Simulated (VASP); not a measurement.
# HgTe (P3_121) in VASP: notebook

HgTe is run at these levels: r2SCAN; tasks: relaxation of shape and atoms at fixed volume, single point.

All numbers are computed with VASP 6.6.1; they aren't measurements. Logs are shortened: lines on timing, memory, paths and dates and some standing lists are left out, and cuts for length are marked.

**1. The cell of the first run**

It takes space group P3_121 (No. 152, trigonal). Conventional cell: a = 4.779 Å, b = 4.779 Å, c = 10.537 Å, α = 90.00°, β = 90.00°, γ = 120.00°. Hg (site symmetry 2) has 4 Te at 2.73 to 3.48 Å within 3.6 Å. Te (site symmetry 2) has 4 Hg at 2.73 to 3.48 Å within 3.6 Å.

**2. Relaxation of shape and atoms at fixed volume, r2SCAN (34.73 Å³/atom)**

POSCAR

```
HgTe
1.0
    4.7785437459      0.0000000000      0.0000000000
   -2.3892718729      4.1383402770      0.0000000000
    0.0000000000      0.0000000000     10.5374307895
Hg Te
3 3
Direct
    0.2947042670      0.2947042670      0.0000000000
    0.0000000000      0.7052957330      0.6666666667
    0.7052957330      0.0000000000      0.3333333333
    0.4980152376      0.4980152376      0.5000000000
    0.0000000000      0.5019847624      0.1666666667
    0.5019847624      0.0000000000      0.8333333333
```

INCAR.step1

```
  PREC = Accurate
  ENCUT = 600
  ISMEAR = 0
  SIGMA = 0.02
  LREAL = F
  LASPH = T
  NELM = 80
  GGA = PE
  ALGO = Normal
  EDIFF = 1E-4
  LWAVE = T
  LCHARG = F
```

INCAR.step2

```
  PREC = Accurate
  ENCUT = 600
  EDIFF = 1E-6
  ISMEAR = 0
  SIGMA = 0.02
  LREAL = F
  LASPH = T
  NELM = 80
  ALGO = Normal
  ISIF = 4
  LWAVE = F
  LCHARG = F
  METAGGA = R2SCAN
  LMIXTAU = T
  IBRION = 2
  NSW = 50
  EDIFFG = -0.01
  ISTART = 1
```

KPOINTS

```
Automatic mesh
0
Gamma
  6 6 4
```

Potentials or basis: VASP PAW PBE potentials, release 64 (Hg, Te).

Started as:

```console
> cat potpaw_PBE.64/Hg/POTCAR potpaw_PBE.64/Te/POTCAR > POTCAR
> cp INCAR.step1 INCAR
> mpirun -np 1 vasp_std > vasp.out
> cp INCAR.step2 INCAR
> mpirun -np 1 vasp_std > vasp.out
```

OUTCAR:

```text
PREC = Accurate
   ENCUT = 600
   EDIFF = 1E-6
   ISMEAR = 0
   LREAL = F
   LASPH = T
   NELM = 80
   ISIF = 4
   METAGGA = R2SCAN
   IBRION = 2
   NSW = 50
   EDIFFG = -0.01
   ISTART = 1

 ion  position               nearest neighbor table
   1  0.295  0.295  0.000-   6 2.73   5 2.73   6 3.48   5 3.48   5 3.75   6 3.75
   2  0.000  0.705  0.667-   6 2.73   4 2.73   6 3.48   4 3.48   6 3.75   4 3.75
   3  0.705  0.000  0.333-   5 2.73   4 2.73   5 3.48   4 3.48   5 3.75   4 3.75
   4  0.498  0.498  0.500-   3 2.73   2 2.73   3 3.48   2 3.48   2 3.75   3 3.75
   5  0.000  0.502  0.167-   3 2.73   1 2.73   3 3.48   1 3.48   3 3.75   1 3.75
   6  0.502  0.000  0.833-   2 2.73   1 2.73   2 3.48   1 3.48   2 3.75   1 3.75

  LATTYP: Found a hexagonal cell.
 ALAT       =     4.7785437459
 C/A-ratio  =     2.2051552418

  Lattice vectors:

 A1 = (   4.7785437459,   0.0000000000,   0.0000000000)
 A2 = (  -2.3892718729,   4.1383402770,   0.0000000000)
 A3 = (   0.0000000000,   0.0000000000,  10.5374307895)

Analysis of symmetry for initial positions (statically):
=====================================================================
 Subroutine PRICEL returns:
 Original cell was already a primitive cell.

 Routine SETGRP: Setting up the symmetry group for a
 hexagonal supercell.

 Subroutine GETGRP returns: Found  6 space group operations
 (whereof  2 operations were pure point group operations)
 out of a pool of 24 trial point group operations.

The static configuration has the point symmetry C_2 .
 The point group associated with its full space group is D_3 .

Analysis of symmetry for dynamics (positions and initial velocities):
=====================================================================
 Subroutine PRICEL returns:
 Original cell was already a primitive cell.

 Routine SETGRP: Setting up the symmetry group for a
 hexagonal supercell.

 Subroutine GETGRP returns: Found  6 space group operations
 (whereof  2 operations were pure point group operations)
 out of a pool of 24 trial point group operations.

The dynamic configuration has the point symmetry C_2 .
 The point group associated with its full space group is D_3 .

 Subroutine INISYM returns: Found  6 space group operations
 (whereof  2 operations are pure point group operations),
 and found     1 'primitive' translations

----------------------------------------------------------------------------------------

                                     Primitive cell

  volume of cell :     208.3802

  direct lattice vectors                    reciprocal lattice vectors
     4.778543746  0.000000000  0.000000000     0.209268776  0.120821384  0.000000000
    -2.389271873  4.138340277  0.000000000     0.000000000  0.241642768  0.000000000
     0.000000000  0.000000000 10.537430790     0.000000000  0.000000000  0.094899793

  length of vectors
     4.778543746  4.778543746 10.537430790     0.241642768  0.241642768  0.094899793

  position of ions in fractional coordinates (direct lattice)
     0.294704267  0.294704267  0.000000000
     1.000000000  0.705295733  0.666666667
     0.705295733  0.000000000  0.333333333
     0.498015238  0.498015238  0.500000000
     1.000000000  0.501984762  0.166666667
     0.501984762  0.000000000  0.833333333

  ion indices of the primitive-cell ions
   primitive index   ion index
                 1           1
                 2           2
                 3           3
                 4           4
                 5           5
                 6           6

----------------------------------------------------------------------------------------

 KPOINTS: Automatic mesh

Automatic generation of k-mesh.
 Grid dimensions read from file:
 generate k-points for:    6    6    4

 Generating k-lattice:

  Cartesian coordinates                     Fractional coordinates (reciprocal lattice)
     0.034878129  0.020136897  0.000000000     0.166666667 -0.000000000  0.000000000
     0.000000000  0.040273795  0.000000000     0.000000000  0.166666667  0.000000000
     0.000000000  0.000000000  0.023724948     0.000000000  0.000000000  0.250000000

  Length of vectors
     0.040273795  0.040273795  0.023724948

  Shift w.r.t. Gamma in fractional coordinates (k-lattice)
     0.000000000  0.000000000  0.000000000

 Subroutine IBZKPT returns following result:
 ===========================================

 Found     24 irreducible k-points:

 Following reciprocal coordinates:
            Coordinates               Weight
  0.000000  0.000000  0.000000      1.000000
  0.166667 -0.000000  0.000000      6.000000
  0.333333  0.000000  0.000000      6.000000
  0.500000  0.000000  0.000000      3.000000
  0.166667  0.166667  0.000000      6.000000
  0.333333  0.166667  0.000000     12.000000
[... 16 lines left out ...]
  0.333333  0.166667  0.500000     12.000000
  0.333333  0.333333  0.500000      2.000000
   k-points           NKPTS =     24   k-points in BZ     NKDIM =     24   number of bands    NBANDS=     32
   number of dos      NEDOS =    301   number of ions     NIONS =      6
   total plane-waves  NPLWV = 134400
   dimension x,y,z NGX =    40 NGY =   40 NGZ =   84
   dimension x,y,z NGXF=    80 NGYF=   80 NGZF=  168
   ions per type =               3   3
   NGX,Y,Z   is equivalent  to a cutoff of  13.92, 13.92, 13.25 a.u.
   NGXF,Y,Z  is equivalent  to a cutoff of  27.83, 27.83, 26.50 a.u.
 SYSTEM =  unknown system
   PREC   = accura    normal or accurate (medium, high low for compatibility)
   ISTART =      1    job   : 0-new  1-cont  2-samecut
   ICHARG =      0    charge: 1-file 2-atom 10-const
   ISPIN  =      1    spin polarized calculation?
   LNONCOLLINEAR =      F non collinear calculations
   LSORBIT =      F    spin-orbit coupling
   LASPH  =      T    aspherical Exc in radial PAW
   ENCUT  =  600.0 eV  44.10 Ry    6.64 a.u.   9.54  9.54 21.05*2*pi/ulx,y,z
   NELM   =     80;   NELMIN=  2; NELMDL=  0     # of ELM steps
   EDIFF  = 0.1E-05   stopping-criterion for ELM
   LREAL  =      F    real-space projection
   EDIFFG = -.1E-01   stopping-criterion for IOM
   NSW    =     50    number of steps for IOM
   IBRION =      2    ionic relax: 0-MD 1-quasi-New 2-CG
   NFREE  =      1    steps in history (QN), initial steepest desc. (CG)
   ISIF   =      4    stress and relaxation
   ISYM   =      2    0-nonsym 1-usesym 2-fastsym
   POTIM  = 0.5000    time-step for ionic-motion
   TEBEG  =    0.0;   TEEND  =   0.0 temperature during run
   PSTRESS=    0.0 pullay stress
   NELECT =      54.0000    total number of electrons
   NUPDOWN=      -1.0000    fix difference up-down
   EMIN   =  10.00;   EMAX   =-10.00  energy-range for DOS
   EFERMI =   0.00;   METHOD = LEGACY
   ISMEAR =     0;   SIGMA  =   0.02  broadening in eV -4-tet -1-fermi 0-gaus
   EFERMI_NEDOS =   21; number of points for ismear=-14 and -15
   IALGO  =     38    algorithm
   IMIX   =      4    mixing-type and parameters
     AMIX     =   0.40;   BMIX     =  1.00
     AMIX_MAG =   1.60;   BMIX_MAG =  1.00
  volume/ion in A,a.u.               =      34.73       234.37
  Fermi-wavevector in a.u.,A,eV,Ry     =   1.043728  1.972360 14.821748  1.089368
  Thomas-Fermi vector in A             =   2.178450
   LORBIT       =      0    0 simple, 1 ext, 2 COOP (PROOUT), +10 PAW based schemes
   METAGGA = R2SCAN    functional components
   LHFCALC =     F    Hartree Fock is set to
   AEXX    =    0.0000 exact exchange contribution
   IVDW    =     0    specifies the selected vdW correction
   LEPSILON=     F    determine dielectric tensor
   LRPA    =     F    only Hartree local field effects (RPA)
 conjugate gradient relaxation of ions
 non-spin polarized calculation
 Gauss-broadening in eV      SIGMA  =   0.02
  energy-cutoff  :      600.00
  volume of cell :      208.38
 maximum number of plane-waves:      7014
 NGX is ok and might be reduce to    40
   NGX = 19   NGY = 19   NGZ = 43

--------------------------------------- Ionic step        1  -------------------------------------------

 number of electron      54.0000003 magnetization

 Free energy of the ion-electron system (eV)
  ---------------------------------------------------
  ext. energy  EPLUGINS =         0.00000000
  ---------------------------------------------------
  free energy    TOTEN  =      -225.23748967 eV

  energy without entropy =     -225.23748967  energy(sigma->0) =     -225.23748967

------------------------ aborting loop because EDIFF is reached ----------------------------------------

  FORCE on cell =-STRESS in cart. coord.  units (eV):
  Direction    XX          YY          ZZ          XY          YZ          ZX
  --------------------------------------------------------------------------------------
  -------------------------------------------------------------------------------------
  Total       -1.5601636     -1.5601636     -1.9045410     -0.0000000      0.0000000      0.0000000
  in kB      -11.9956619    -11.9956619    -14.6434840     -0.0000000      0.0000000      0.0000000
  external PRESSURE =     -12.8782693 kB  Pullay stress =       0.0000000 kB
[... 101 lines left out ...]
  FREE ENERGIE OF THE ION-ELECTRON SYSTEM (eV)
  ---------------------------------------------------
  free  energy   TOTEN  =      -225.2450648625 eV

  energy  without entropy=     -225.2450648625  energy(sigma->0) =     -225.24506486

[... ionic steps 4 to 8 ...]

--------------------------------------- Ionic step        9  -------------------------------------------

 number of electron      53.9999999 magnetization

------------------------ aborting loop because EDIFF is reached ----------------------------------------

  FORCE on cell =-STRESS in cart. coord.  units (eV):
  Direction    XX          YY          ZZ          XY          YZ          ZX
  --------------------------------------------------------------------------------------
  -------------------------------------------------------------------------------------
  Total       -0.8871730     -0.8871730     -0.6916151     -0.0000000     -0.0000000     -0.0000000
  in kB       -6.8212255     -6.8212255     -5.3176356     -0.0000000     -0.0000000     -0.0000000
  external PRESSURE =      -6.3200289 kB  Pullay stress =       0.0000000 kB
[... 65 lines left out ...]
  energy  without entropy=     -225.2483253140  energy(sigma->0) =     -225.24832531

--------------------------------------- Ionic step       11  -------------------------------------------

 number of electron      53.9999999 magnetization

 Free energy of the ion-electron system (eV)
  ---------------------------------------------------
  ext. energy  EPLUGINS =         0.00000000
  ---------------------------------------------------
  free energy    TOTEN  =      -225.24879219 eV

  energy without entropy =     -225.24879219  energy(sigma->0) =     -225.24879219

 E-fermi :   2.4325     XC(G=0):  -9.2660

 val. band max:        2.3285744725   @ k =   0.0000   0.0000   0.5000
 cond. band min:       3.5105887202   @ k =   0.0000   0.0000   0.0000
 fundamental gap:      1.1820142477
 Fermi energy:         2.4324852689

 k-point     1 :       0.0000    0.0000    0.0000
  band No.  band energies     occupation
      1      -9.6288      2.00000
      2      -8.7510      2.00000
      3      -8.7510      2.00000
      4      -5.0193      2.00000
      5      -5.0193      2.00000
      6      -4.7237      2.00000
[... 862 lines left out ...]
  FREE ENERGIE OF THE ION-ELECTRON SYSTEM (eV)
  ---------------------------------------------------
  free  energy   TOTEN  =      -225.2487921897 eV

  energy  without entropy=     -225.2487921897  energy(sigma->0) =     -225.24879219

 reached required accuracy - stopping structural energy minimisation
```

It took 68 min on 1 thread of Intel Xeon 6975P-C (Granite Rapids), shared host; peak memory 0.5 GiB.

Results:

| Property | Result |
| --- | --- |
| Free energy | -225.2488 eV |
| Energy gained by relaxing | 1.9 meV/atom |
| Ionic steps | 11 |
| Pressure after relaxing | -0.6 GPa |
| Largest force after relaxing | 0.007 eV/Å |
| Band gap on the k mesh | 1.18 eV (least direct gap 1.28 eV) |

Forces in eV/Å, atoms in the order of the input:
```
Hg   0.000 -0.001  0.000
Hg   0.000  0.001  0.000
Hg   0.001  0.000  0.000
Te   0.003  0.006  0.000
Te   0.003 -0.006  0.000
Te  -0.007  0.000  0.000
```

Step by step:
| step | energy change (eV) | largest force (eV/Å) | pressure (GPa) | volume (Å³) |
| --- | --- | --- | --- | --- |
| 1 | 0.0000 | 0.1620 | -1.29 | 208.38 |
| 2 | -0.0039 | 0.1162 | -1.15 | 208.38 |
| 3 | -0.0076 | 0.0430 | -0.92 | 208.38 |
| 4 | -0.0056 | 0.1097 | -0.45 | 208.38 |
| 5 | -0.0083 | 0.0401 | -0.77 | 208.38 |
| 6 | -0.0084 | 0.0405 | -0.76 | 208.38 |
| 7 | -0.0087 | 0.0380 | -0.75 | 208.38 |
| 8 | -0.0096 | 0.0289 | -0.71 | 208.38 |
| 9 | -0.0103 | 0.0113 | -0.63 | 208.38 |
| 10 | -0.0108 | 0.0093 | -0.62 | 208.38 |
| 11 | -0.0113 | 0.0068 | -0.59 | 208.38 |

Final structure:
```xyz
6
Lattice="4.7967 0.0000 0.0000 -2.3984 4.1541 0.0000 0.0000 0.0000 10.4576" Properties=species:S:1:pos:R:3 pbc="T T T"
Hg    0.6822    1.1816    0.0000
Hg    3.0806    2.9725    6.9718
Hg    3.4324    0.0000    3.4859
Te    1.2109    2.0973    5.2288
Te   -1.1875    2.0568    1.7429
Te   -0.0234    4.1541    8.7147
```

Caveat: the PAW data sets were made with another functional, which shifts forces and pressure a little; spin-orbit coupling is left out, which moves the levels of the heavy elements.

(Part 1 of 3 ends here.)
